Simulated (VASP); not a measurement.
# CoSi2 (Fm-3m) in VASP: electric field gradients with PBE

Aim: the electric field gradients of CoSi2 with PBE.

Everything below comes from runs of VASP 6.6.1. Logs are shortened: lines on timing, memory, paths and dates and some standing lists are left out, and cuts for length are marked.

**1. The cell of the first run**

Symmetry: Fm-3m, No. 225, cubic system. The conventional cell has a = 5.365 Å, b = 5.365 Å, c = 5.365 Å, α = 90.00°, β = 90.00°, γ = 90.00°. Within 3.1 Å of Co (site symmetry m-3m) lie 8 Si at 2.32 Å. Si (site symmetry -43m) has 4 Co at 2.32 Å and 6 Si at 2.68 Å within 3.1 Å.

**2. Electric field gradients, PBE, collinear spin, ferromagnetic start**

INCAR

```
SYSTEM = CoSi2
ALGO = Normal
EDIFF = 1E-8
ENCUT = 520
GGA = PE
ISIF = 2
ISMEAR = -1
ISPIN = 2
LASPH = .True.
LCHARG = .False.
LEFG = .True.
LMAXMIX = 4
LORBIT = 11
LREAL = .False.
LWAVE = .False.
MAGMOM = 2 0 0
NBANDS = 20
NELM = 150
PREC = Accurate
SIGMA = 0.02
```

KPOINTS

```
k-points
0
Gamma
  14 14 14
  0 0 0
```

POSCAR

```
CoSi2
1.0
    0.0000000000      2.6825000000      2.6825000000
    2.6825000000      0.0000000000      2.6825000000
    2.6825000000      2.6825000000      0.0000000000
Co Si
1 2
Direct
    0.0000000000      0.0000000000      0.0000000000
    0.2500000000      0.2500000000      0.2500000000
    0.7500000000      0.7500000000      0.7500000000
```

Potentials or basis: VASP PAW PBE potentials, release 64 (Co, Si).

Started as:

```
$ cat potpaw_PBE.64/Co/POTCAR potpaw_PBE.64/Si/POTCAR > POTCAR
$ mpirun -np 1 vasp_std > vasp.out
```

OUTCAR:

```text
SYSTEM = CoSi2
   EDIFF = 1E-8
   ENCUT = 520
   GGA = PE
   ISIF = 2
   ISMEAR = -1
   ISPIN = 2
   LASPH = .True.
   LORBIT = 11
   LREAL = .False.
   NELM = 150
   PREC = Accurate

 ion  position               nearest neighbor table
   1  0.000  0.000  0.000-   3 2.32   3 2.32   3 2.32   2 2.32   3 2.32   2 2.32   2 2.32   2 2.32

   2  0.250  0.250  0.250-   1 2.32   1 2.32   1 2.32   1 2.32   3 2.68   3 2.68   3 2.68   3 2.68
                             3 2.68   3 2.68
   3  0.750  0.750  0.750-   1 2.32   1 2.32   1 2.32   1 2.32   2 2.68   2 2.68   2 2.68   2 2.68
                             2 2.68   2 2.68

  LATTYP: Found a face centered cubic cell.
 ALAT       =     5.3650000000

  Lattice vectors:

 A1 = (   0.0000000000,   2.6825000000,   2.6825000000)
 A2 = (   2.6825000000,   0.0000000000,   2.6825000000)
 A3 = (   2.6825000000,   2.6825000000,   0.0000000000)

Analysis of symmetry for initial positions (statically):
=====================================================================
 Subroutine PRICEL returns:
 Original cell was already a primitive cell.

 Routine SETGRP: Setting up the symmetry group for a
 face centered cubic supercell.

 Subroutine GETGRP returns: Found 48 space group operations
 (whereof 48 operations were pure point group operations)
 out of a pool of 48 trial point group operations.

The static configuration has the point symmetry O_h .

Analysis of symmetry for dynamics (positions and initial velocities):
=====================================================================
 Subroutine PRICEL returns:
 Original cell was already a primitive cell.

 Routine SETGRP: Setting up the symmetry group for a
 face centered cubic supercell.

 Subroutine GETGRP returns: Found 48 space group operations
 (whereof 48 operations were pure point group operations)
 out of a pool of 48 trial point group operations.

The dynamic configuration has the point symmetry O_h .

Analysis of structural, dynamic, and magnetic symmetry:
=====================================================================
 Subroutine PRICEL returns:
 Original cell was already a primitive cell.

 Routine SETGRP: Setting up the symmetry group for a
 face centered cubic supercell.

 Subroutine GETGRP returns: Found 48 space group operations
 (whereof 48 operations were pure point group operations)
 out of a pool of 48 trial point group operations.

The overall configuration has the point symmetry O_h .

 Subroutine INISYM returns: Found 48 space group operations
 (whereof 48 operations are pure point group operations),
 and found     1 'primitive' translations

----------------------------------------------------------------------------------------

                                     Primitive cell

  volume of cell :      38.6055

  direct lattice vectors                    reciprocal lattice vectors
     0.000000000  2.682500000  2.682500000    -0.186393290  0.186393290  0.186393290
     2.682500000  0.000000000  2.682500000     0.186393290 -0.186393290  0.186393290
     2.682500000  2.682500000  0.000000000     0.186393290  0.186393290 -0.186393290

  length of vectors
     3.793627881  3.793627881  3.793627881     0.322842648  0.322842648  0.322842648

  position of ions in fractional coordinates (direct lattice)
     0.000000000  0.000000000  0.000000000
     0.250000000  0.250000000  0.250000000
     0.750000000  0.750000000  0.750000000

  ion indices of the primitive-cell ions
   primitive index   ion index
                 1           1
                 2           2
                 3           3

----------------------------------------------------------------------------------------

 KPOINTS: k-points

Automatic generation of k-mesh.
 Grid dimensions read from file:
[... 73 lines left out ...]
   POTIM  = 0.5000    time-step for ionic-motion
   TEBEG  =    0.0;   TEEND  =   0.0 temperature during run
   PSTRESS=    0.0 pullay stress
   NELECT =      17.0000    total number of electrons
   NUPDOWN=      -1.0000    fix difference up-down
   EMIN   =  10.00;   EMAX   =-10.00  energy-range for DOS
   EFERMI =   0.00;   METHOD = LEGACY
   ISMEAR =    -1;   SIGMA  =   0.02  broadening in eV -4-tet -1-fermi 0-gaus
   EFERMI_NEDOS =   21; number of points for ismear=-14 and -15
   IALGO  =     38    algorithm
   IMIX   =      4    mixing-type and parameters
     AMIX     =   0.40;   BMIX     =  1.00
     AMIX_MAG =   1.60;   BMIX_MAG =  1.00
  volume/ion in A,a.u.               =      12.87        86.84
  Fermi-wavevector in a.u.,A,eV,Ry     =   1.245493  2.353641 21.106087  1.551254
  Thomas-Fermi vector in A             =   2.379713
   LORBIT       =     11    0 simple, 1 ext, 2 COOP (PROOUT), +10 PAW based schemes
   GGA     = PE    functional components
   LHFCALC =     F    Hartree Fock is set to
   AEXX    =    0.0000 exact exchange contribution
   IVDW    =     0    specifies the selected vdW correction
   LEPSILON=     F    determine dielectric tensor
   LRPA    =     F    only Hartree local field effects (RPA)
 spin polarized calculation
  energy-cutoff  :      520.00
  volume of cell :       38.61
 maximum number of plane-waves:      1056
   NGX = 15   NGY = 15   NGZ = 15

 number of electron      16.9999994 magnetization      -0.0000049

 number of electron      16.9999994 magnetization       0.0000004

 Free energy of the ion-electron system (eV)
  ---------------------------------------------------
  ext. energy  EPLUGINS =         0.00000000
  ---------------------------------------------------
  free energy    TOTEN  =       -19.29500423 eV

  energy without entropy =      -19.29322472  energy(sigma->0) =      -19.29411447

 E-fermi :  10.0497     XC(G=0): -11.7230

 val. band max:       10.0337074002   @ k =   0.4286   0.2143   0.0714
 cond. band min:      10.0552019959   @ k =   0.3571   0.0714   0.0000
 fundamental gap:      0.0214945957
 Fermi energy:        10.0496854887

 spin component 1

 k-point     1 :       0.0000    0.0000    0.0000
  band No.  band energies     occupation
      1      -3.0604      1.00000
      2       5.9704      1.00000
      3       5.9704      1.00000
      4       5.9704      1.00000
      5       8.1349      1.00000
      6       8.1349      1.00000
[... 541 lines left out ...]
     19      24.6641      0.00000
     20      26.6711      0.00000

 [... further k-points ...]

 spin component 2

 k-point     1 :       0.0000    0.0000    0.0000
  band No.  band energies     occupation
      1      -3.0604      1.00000
      2       5.9704      1.00000
      3       5.9704      1.00000
      4       5.9704      1.00000
      5       8.1349      1.00000
      6       8.1349      1.00000
[... 541 lines left out ...]
     19      24.6641      0.00000
     20      26.6711      0.00000

 [... further k-points ...]

------------------------ aborting loop because EDIFF is reached ----------------------------------------

  FORCE on cell =-STRESS in cart. coord.  units (eV):
  Direction    XX          YY          ZZ          XY          YZ          ZX
  --------------------------------------------------------------------------------------
  -------------------------------------------------------------------------------------
  Total       -0.1583934     -0.1583934     -0.1583934      0.0000000      0.0000000      0.0000000
  in kB       -6.5735294     -6.5735294     -6.5735294      0.0000000      0.0000000      0.0000000
  external PRESSURE =      -6.5735294 kB  Pullay stress =       0.0000000 kB

 VOLUME and BASIS-vectors are now :
 -----------------------------------------------------------------------------
  energy-cutoff  :      520.00
  volume of cell :       38.61
      direct lattice vectors                 reciprocal lattice vectors
     0.000000000  2.682500000  2.682500000    -0.186393290  0.186393290  0.186393290
     2.682500000  0.000000000  2.682500000     0.186393290 -0.186393290  0.186393290
     2.682500000  2.682500000  0.000000000     0.186393290  0.186393290 -0.186393290

 POSITION                                       TOTAL-FORCE (eV/Angst)
 -----------------------------------------------------------------------------------
      0.00000      0.00000      0.00000         0.000000      0.000000      0.000000
      1.34125      1.34125      1.34125         0.000000     -0.000000     -0.000000
      4.02375      4.02375      4.02375        -0.000000     -0.000000      0.000000
 -----------------------------------------------------------------------------------
    total drift:                               -0.000000     -0.000000      0.000000

  FREE ENERGIE OF THE ION-ELECTRON SYSTEM (eV)
  ---------------------------------------------------
  free  energy   TOTEN  =       -19.2950042286 eV

  energy  without entropy=      -19.2932247196  energy(sigma->0) =      -19.29411447

 Electric field gradients (V/A^2)
---------------------------------------------------------------------
 ion       V_xx      V_yy      V_zz      V_xy      V_xz      V_yz
---------------------------------------------------------------------
   1      -0.000    -0.000    -0.000    -0.001    -0.001    -0.001
   2      -0.000     0.000    -0.000    -0.000    -0.000    -0.000
   3      -0.000     0.000    -0.000    -0.000    -0.000    -0.000
---------------------------------------------------------------------

 Electric field gradients after diagonalization (V/A^2)
 (convention: |V_zz| > |V_xx| > |V_yy|)
----------------------------------------------------------------------
 ion       V_xx      V_yy      V_zz     asymmetry (V_yy - V_xx)/ V_zz
----------------------------------------------------------------------
   1       0.001     0.001    -0.003       0.000
   2       0.000     0.000    -0.000       0.000
   3       0.000     0.000    -0.000       0.000
----------------------------------------------------------------------

           NMR quadrupolar parameters

 Cq : quadrupolar parameter    Cq=e*Q*V_zz/h
 eta: asymmetry parameters     (V_yy - V_xx)/ V_zz
 Q  : nuclear electric quadrupole moment in mb (millibarn)
----------------------------------------------------------------------
 ion       Cq(MHz)       eta       Q (mb)
----------------------------------------------------------------------
   1      -0.000       0.000       1.000
   2      -0.000       0.000       1.000
   3      -0.000       0.000       1.000
----------------------------------------------------------------------

 total charge

# of ion       s       p       d       tot
------------------------------------------
    1        0.537   0.714   7.590   8.841
    2        0.717   0.870   0.000   1.587
    3        0.717   0.870   0.000   1.587
--------------------------------------------------
tot          1.972   2.454   7.590  12.015

 magnetization (x)

# of ion       s       p       d       tot
------------------------------------------
    1       -0.000  -0.000  -0.000  -0.000
    2        0.000  -0.000   0.000  -0.000
    3        0.000  -0.000   0.000  -0.000
--------------------------------------------------
tot         -0.000  -0.000  -0.000  -0.000
```

Run time: 80 s. Hardware: 1 thread of Intel Xeon 6975P-C (Granite Rapids), shared host; peak memory 0.25 GiB.

What came out:

* Free energy: -19.2950 eV
* Pressure: -0.7 GPa
* Net moment: 0.00 μB per cell
* Largest electric field gradient by atom: under 0.05 V/Å² on every atom
* Valence electrons inside the program's atomic spheres: Co 8.84; Si 1.59

Caveat: the moments typed at the start vanished in this run.
